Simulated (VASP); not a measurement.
# NiN2 (Fm-3m) in VASP: further runs

Runs on NiN2. Level: PBE. Tasks: single point, relaxation of cell and atoms.

All numbers are computed with VASP 6.6.1; they aren't measurements. Logs are shortened: lines on timing, memory, paths and dates and some standing lists are left out, and cuts for length are marked.

## (1) The cell of the first run

Symmetry: Fm-3m, No. 225, cubic system. The conventional cell has a = 4.657 Å, b = 4.657 Å, c = 4.657 Å, α = 90.00°, β = 90.00°, γ = 90.00°. Within 2.7 Å of Ni (site symmetry m-3m) lie 8 N at 2.02 Å. N (site symmetry -43m) has 4 Ni at 2.02 Å and 6 N at 2.33 Å within 2.7 Å.

## (2) Single point, PBE

Contents of INCAR:

```
SYSTEM = NiN2
ALGO     = Normal         ! electronic algorithm
EDIFF    = 1E-6           ! SCF threshold, eV
ENCUT    = 600            ! plane-wave cutoff, eV
GGA      = PE             ! functional
GGA_COMPAT= .False.      
ISIF     = 2              ! what is computed and relaxed
ISMEAR   = 0              ! smearing method
LASPH    = .True.         ! aspherical terms in the spheres
LCHARG   = .True.         ! write CHGCAR
LELF     = .True.         ! ELF
LREAL    = .False.        ! projectors in reciprocal space
LVHAR    = .True.       
LWAVE    = .False.        ! write WAVECAR
NBANDS   = 17             ! bands
NELM     = 120            ! most SCF steps
PREC     = Accurate       ! precision mode
SIGMA    = 0.1            ! smearing width, eV
```

Contents of KPOINTS:

```
k-points
0
Gamma
  6 6 6
  0 0 0
```

Contents of POSCAR:

```
NiN2
1.0
    0.0000000000      2.3286430234      2.3286430234
    2.3286430234      0.0000000000      2.3286430234
    2.3286430234      2.3286430234      0.0000000000
Ni N
1 2
Direct
    0.0000000000      0.0000000000      0.0000000000
    0.2500000000      0.2500000000      0.2500000000
    0.7500000000      0.7500000000      0.7500000000
```

Potentials or basis: VASP PAW PBE potentials, release 64 (Ni, N).

Launch:

```sh
> cat potpaw_PBE.64/Ni/POTCAR potpaw_PBE.64/N/POTCAR > POTCAR
> mpirun -np 1 vasp_std > vasp.out
```

OUTCAR:

```text
SYSTEM = NiN2
   EDIFF = 1E-6
   ENCUT = 600
   GGA = PE
   ISIF = 2
   ISMEAR = 0
   LASPH = .True.
   LREAL = .False.
   NELM = 120
   PREC = Accurate

 ion  position               nearest neighbor table
   1  0.000  0.000  0.000-   3 2.02   3 2.02   3 2.02   2 2.02   3 2.02   2 2.02   2 2.02   2 2.02

   2  0.250  0.250  0.250-   1 2.02   1 2.02   1 2.02   1 2.02
   3  0.750  0.750  0.750-   1 2.02   1 2.02   1 2.02   1 2.02

  LATTYP: Found a face centered cubic cell.
 ALAT       =     4.6572860468

  Lattice vectors:

 A1 = (   0.0000000000,   2.3286430234,   2.3286430234)
 A2 = (   2.3286430234,   0.0000000000,   2.3286430234)
 A3 = (   2.3286430234,   2.3286430234,   0.0000000000)

Analysis of symmetry for initial positions (statically):
=====================================================================
 Subroutine PRICEL returns:
 Original cell was already a primitive cell.

 Routine SETGRP: Setting up the symmetry group for a
 face centered cubic supercell.

 Subroutine GETGRP returns: Found 48 space group operations
 (whereof 48 operations were pure point group operations)
 out of a pool of 48 trial point group operations.

The static configuration has the point symmetry O_h .

Analysis of symmetry for dynamics (positions and initial velocities):
=====================================================================
 Subroutine PRICEL returns:
 Original cell was already a primitive cell.

 Routine SETGRP: Setting up the symmetry group for a
 face centered cubic supercell.

 Subroutine GETGRP returns: Found 48 space group operations
 (whereof 48 operations were pure point group operations)
 out of a pool of 48 trial point group operations.

The dynamic configuration has the point symmetry O_h .

 Subroutine INISYM returns: Found 48 space group operations
 (whereof 48 operations are pure point group operations),
 and found     1 'primitive' translations

----------------------------------------------------------------------------------------

                                     Primitive cell

  volume of cell :      25.2545

  direct lattice vectors                    reciprocal lattice vectors
     0.000000000  2.328643023  2.328643023    -0.214717325  0.214717325  0.214717325
     2.328643023  0.000000000  2.328643023     0.214717325 -0.214717325  0.214717325
     2.328643023  2.328643023  0.000000000     0.214717325  0.214717325 -0.214717325

  length of vectors
     3.293198546  3.293198546  3.293198546     0.371901316  0.371901316  0.371901316

  position of ions in fractional coordinates (direct lattice)
     0.000000000  0.000000000  0.000000000
     0.250000000  0.250000000  0.250000000
     0.750000000  0.750000000  0.750000000

  ion indices of the primitive-cell ions
   primitive index   ion index
                 1           1
                 2           2
                 3           3

----------------------------------------------------------------------------------------

 KPOINTS: k-points

Automatic generation of k-mesh.
 Grid dimensions read from file:
 generate k-points for:    6    6    6

 Generating k-lattice:

  Cartesian coordinates                     Fractional coordinates (reciprocal lattice)
    -0.035786221  0.035786221  0.035786221     0.166666667  0.000000000  0.000000000
     0.035786221 -0.035786221  0.035786221     0.000000000  0.166666667  0.000000000
     0.035786221  0.035786221 -0.035786221     0.000000000  0.000000000  0.166666667

  Length of vectors
     0.061983553  0.061983553  0.061983553

  Shift w.r.t. Gamma in fractional coordinates (k-lattice)
     0.000000000  0.000000000  0.000000000

 Subroutine IBZKPT returns following result:
 ===========================================

 Found     16 irreducible k-points:

 Following reciprocal coordinates:
            Coordinates               Weight
  0.000000  0.000000  0.000000      1.000000
  0.166667  0.000000  0.000000      8.000000
  0.333333  0.000000  0.000000      8.000000
  0.500000  0.000000  0.000000      4.000000
  0.166667  0.166667  0.000000      6.000000
  0.333333  0.166667  0.000000     24.000000
[... 8 lines left out ...]
 -0.333333  0.333333  0.166667     24.000000
 -0.333333  0.500000  0.166667     12.000000
   k-points           NKPTS =     16   k-points in BZ     NKDIM =     16   number of bands    NBANDS=     17
   number of dos      NEDOS =    301   number of ions     NIONS =      3
   total plane-waves  NPLWV =  21952
   dimension x,y,z NGX =    28 NGY =   28 NGZ =   28
   dimension x,y,z NGXF=    56 NGYF=   56 NGZF=   56
   ions per type =               1   2
   NGX,Y,Z   is equivalent  to a cutoff of  14.13, 14.13, 14.13 a.u.
   NGXF,Y,Z  is equivalent  to a cutoff of  28.27, 28.27, 28.27 a.u.
 SYSTEM =  NiN2
   PREC   = accura    normal or accurate (medium, high low for compatibility)
   ISTART =      0    job   : 0-new  1-cont  2-samecut
   ICHARG =      2    charge: 1-file 2-atom 10-const
   ISPIN  =      1    spin polarized calculation?
   LNONCOLLINEAR =      F non collinear calculations
   LSORBIT =      F    spin-orbit coupling
   LASPH  =      T    aspherical Exc in radial PAW
   ENCUT  =  600.0 eV  44.10 Ry    6.64 a.u.   6.58  6.58  6.58*2*pi/ulx,y,z
   NELM   =    120;   NELMIN=  2; NELMDL= -5     # of ELM steps
   EDIFF  = 0.1E-05   stopping-criterion for ELM
   LREAL  =      F    real-space projection
   EDIFFG = 0.1E-04   stopping-criterion for IOM
   NSW    =      0    number of steps for IOM
   IBRION =     -1    ionic relax: 0-MD 1-quasi-New 2-CG
   NFREE  =      0    steps in history (QN), initial steepest desc. (CG)
   ISIF   =      2    stress and relaxation
   ISYM   =      2    0-nonsym 1-usesym 2-fastsym
   POTIM  = 0.5000    time-step for ionic-motion
   TEBEG  =    0.0;   TEEND  =   0.0 temperature during run
   PSTRESS=    0.0 pullay stress
   NELECT =      20.0000    total number of electrons
   NUPDOWN=      -1.0000    fix difference up-down
   EMIN   =  10.00;   EMAX   =-10.00  energy-range for DOS
   EFERMI =   0.00;   METHOD = LEGACY
   ISMEAR =     0;   SIGMA  =   0.10  broadening in eV -4-tet -1-fermi 0-gaus
   EFERMI_NEDOS =   21; number of points for ismear=-14 and -15
   IALGO  =     38    algorithm
   IMIX   =      4    mixing-type and parameters
     AMIX     =   0.40;   BMIX     =  1.00
     AMIX_MAG =   1.60;   BMIX_MAG =  1.00
  volume/ion in A,a.u.               =       8.42        56.81
  Fermi-wavevector in a.u.,A,eV,Ry     =   1.514625  2.862227 31.212992  2.294090
  Thomas-Fermi vector in A             =   2.624258
   LORBIT       =      0    0 simple, 1 ext, 2 COOP (PROOUT), +10 PAW based schemes
   GGA     = PE    functional components
   LHFCALC =     F    Hartree Fock is set to
   AEXX    =    0.0000 exact exchange contribution
   IVDW    =     0    specifies the selected vdW correction
   LEPSILON=     F    determine dielectric tensor
   LRPA    =     F    only Hartree local field effects (RPA)
 non-spin polarized calculation
 Gauss-broadening in eV      SIGMA  =   0.10
  energy-cutoff  :      600.00
  volume of cell :       25.25
 maximum number of plane-waves:       869
 NGX is ok and might be reduce to    28
   NGX = 13   NGY = 13   NGZ = 13

 number of electron      20.0000002 magnetization

 Free energy of the ion-electron system (eV)
  ---------------------------------------------------
  ext. energy  EPLUGINS =         0.00000000
  ---------------------------------------------------
  free energy    TOTEN  =       -17.93418927 eV

  energy without entropy =      -17.93114344  energy(sigma->0) =      -17.93266635

 E-fermi :   7.3738     XC(G=0): -12.6608

 val. band max:        7.2859977028   @ k =   0.1667   0.0000   0.0000
 cond. band min:       7.4978329754   @ k =   0.3333   0.0000   0.0000
 fundamental gap:      0.2118352726
 Fermi energy:         7.3737841271

 k-point     1 :       0.0000    0.0000    0.0000
  band No.  band energies     occupation
      1     -10.7263      2.00000
      2      -3.0974      2.00000
      3       0.9992      2.00000
      4       0.9992      2.00000
      5       0.9992      2.00000
      6       4.6683      2.00000
[... 9 lines left out ...]
     16      18.7317      0.00000
     17      18.7317      0.00000

 k-point     2 :       0.1667    0.0000    0.0000
  band No.  band energies     occupation
      1     -10.3177      2.00000
      2      -4.0631      2.00000
      3       1.2130      2.00000
      4       1.2130      2.00000
      5       2.1268      2.00000
      6       4.4787      2.00000
[... 9 lines left out ...]
     16      19.7097      0.00000
     17      19.7097      0.00000

 k-point     3 :       0.3333    0.0000    0.0000
  band No.  band energies     occupation
      1      -9.1815      2.00000
      2      -5.7537      2.00000
      3       1.6879      2.00000
      4       1.6879      2.00000
      5       4.0020      2.00000
      6       4.3217      2.00000
[... 9 lines left out ...]
     16      22.1924      0.00000
     17      22.1924      0.00000

 k-point     4 :       0.5000    0.0000    0.0000
  band No.  band energies     occupation
      1      -7.7817      2.00000
      2      -7.3038      2.00000
      3       1.9383      2.00000
      4       1.9383      2.00000
      5       3.6656      2.00000
      6       4.8017      2.00000
[... 9 lines left out ...]
     16      24.3816      0.00000
     17      24.3817      0.00000

 k-point     5 :       0.1667    0.1667    0.0000
  band No.  band energies     occupation
      1     -10.1856      2.00000
      2      -4.2044      2.00000
      3       1.1255      2.00000
      4       1.1255      2.00000
      5       2.6848      2.00000
      6       3.7670      2.00000
[... 9 lines left out ...]
     16      20.6724      0.00000
     17      20.6724      0.00000

 k-point     6 :       0.3333    0.1667    0.0000
  band No.  band energies     occupation
      1      -9.3091      2.00000
      2      -5.3409      2.00000
      3       1.4378      2.00000
      4       1.4403      2.00000
      5       2.7139      2.00000
      6       4.2520      2.00000
[... 9 lines left out ...]
     16      22.4979      0.00000
     17      22.9334      0.00000

 k-point     7 :       0.5000    0.1667    0.0000
  band No.  band energies     occupation
      1      -7.9361      2.00000
      2      -6.8105      2.00000
      3       1.2889      2.00000
      4       1.9466      2.00000
      5       2.4405      2.00000
      6       4.3216      2.00000
[... 9 lines left out ...]
     16      24.2328      0.00000
     17      25.1107      0.00000

 k-point     8 :      -0.3333    0.1667    0.0000
  band No.  band energies     occupation
      1      -8.4078      2.00000
      2      -6.3695      2.00000
      3       1.0259      2.00000
      4       2.2645      2.00000
      5       3.1018      2.00000
      6       3.5235      2.00000
[... 9 lines left out ...]
     16      23.1169      0.00000
     17      24.2782      0.00000
[... 43 lines left out ...]
      1      -7.8547      2.00000
      2      -6.2032      2.00000
      3      -0.1813      2.00000
      4       1.7845      2.00000
      5       1.9931      2.00000
      6       4.0560      2.00000
[... 9 lines left out ...]
     16      24.1939      0.00000
     17      26.1326      0.00000

 k-point    12 :      -0.3333    0.3333    0.0000
  band No.  band energies     occupation
      1      -7.2640      2.00000
      2      -7.0086      2.00000
      3       0.0384      2.00000
      4       1.9206      2.00000
      5       2.5749      2.00000
      6       3.2160      2.00000
[... 9 lines left out ...]
     16      24.5927      0.00000
     17      25.5080      0.00000

 k-point    13 :       0.5000    0.5000    0.0000
  band No.  band energies     occupation
      1      -7.7226      2.00000
      2      -5.9848      2.00000
      3      -0.9582      2.00000
      4       2.0367      2.00000
      5       2.0367      2.00000
      6       3.8965      2.00000
[... 9 lines left out ...]
     16      22.9036      0.00000
     17      27.4665      0.00000

 k-point    14 :       0.5000    0.3333    0.1667
  band No.  band energies     occupation
      1      -8.3445      2.00000
      2      -6.1051      2.00000
      3       0.8730      2.00000
      4       1.4463      2.00000
      5       2.3200      2.00000
      6       4.0031      2.00000
[... 9 lines left out ...]
     16      24.3672      0.00000
     17      24.8999      0.00000

 k-point    15 :      -0.3333    0.3333    0.1667
  band No.  band energies     occupation
      1      -7.2112      2.00000
      2      -7.0687      2.00000
      3       0.5660      2.00000
      4       0.8777      2.00000
      5       2.8961      2.00000
      6       3.5965      2.00000
[... 9 lines left out ...]
     16      24.8245      0.00000
     17      25.2736      0.00000

 k-point    16 :      -0.3333    0.5000    0.1667
  band No.  band energies     occupation
      1      -7.3750      2.00000
      2      -6.5295      2.00000
      3      -0.4049      2.00000
      4       1.0023      2.00000
      5       2.8391      2.00000
      6       3.7094      2.00000
[... 9 lines left out ...]
     16      24.0051      0.00000
     17      26.0305      0.00000

------------------------ aborting loop because EDIFF is reached ----------------------------------------

  FORCE on cell =-STRESS in cart. coord.  units (eV):
  Direction    XX          YY          ZZ          XY          YZ          ZX
  --------------------------------------------------------------------------------------
  -------------------------------------------------------------------------------------
  Total       -0.0103697     -0.0103697     -0.0103697     -0.0000000      0.0000000     -0.0000000
  in kB       -0.6578666     -0.6578666     -0.6578666     -0.0000000      0.0000000     -0.0000000
  external PRESSURE =      -0.6578666 kB  Pullay stress =       0.0000000 kB

 VOLUME and BASIS-vectors are now :
 -----------------------------------------------------------------------------
  energy-cutoff  :      600.00
  volume of cell :       25.25
      direct lattice vectors                 reciprocal lattice vectors
     0.000000000  2.328643023  2.328643023    -0.214717325  0.214717325  0.214717325
     2.328643023  0.000000000  2.328643023     0.214717325 -0.214717325  0.214717325
     2.328643023  2.328643023  0.000000000     0.214717325  0.214717325 -0.214717325

 POSITION                                       TOTAL-FORCE (eV/Angst)
 -----------------------------------------------------------------------------------
      0.00000      0.00000      0.00000        -0.000000     -0.000000      0.000000
      1.16432      1.16432      1.16432        -0.000000      0.000000     -0.000000
      3.49296      3.49296      3.49296         0.000000      0.000000     -0.000000
 -----------------------------------------------------------------------------------
    total drift:                               -0.000000     -0.000000      0.000000

  FREE ENERGIE OF THE ION-ELECTRON SYSTEM (eV)
  ---------------------------------------------------
  free  energy   TOTEN  =       -17.9341892667 eV

  energy  without entropy=      -17.9311434419  energy(sigma->0) =      -17.93266635
```

Run time: 35 s. Hardware: 1 thread of Intel Xeon 8259CL, shared host; peak memory 0.15 GiB.

Results:

```yaml
Free_energy: -17.9342 eV
Pressure: -0.1 GPa
Band_gap_on_the_k_mesh: zero (bands 10 and 11 overlap by 0.98 eV)
```

Caveat: the k points lie up to 0.39 Å⁻¹ apart, too coarse for converged energies and pressures of a metal; the run has no spin polarisation. Spin polarisation is off, so any magnetic state and its effect on volume and gap are missing.

[end of part 1 of 3]

The gap in the log of VASP goes by the Fermi energy; the results here count the filled bands.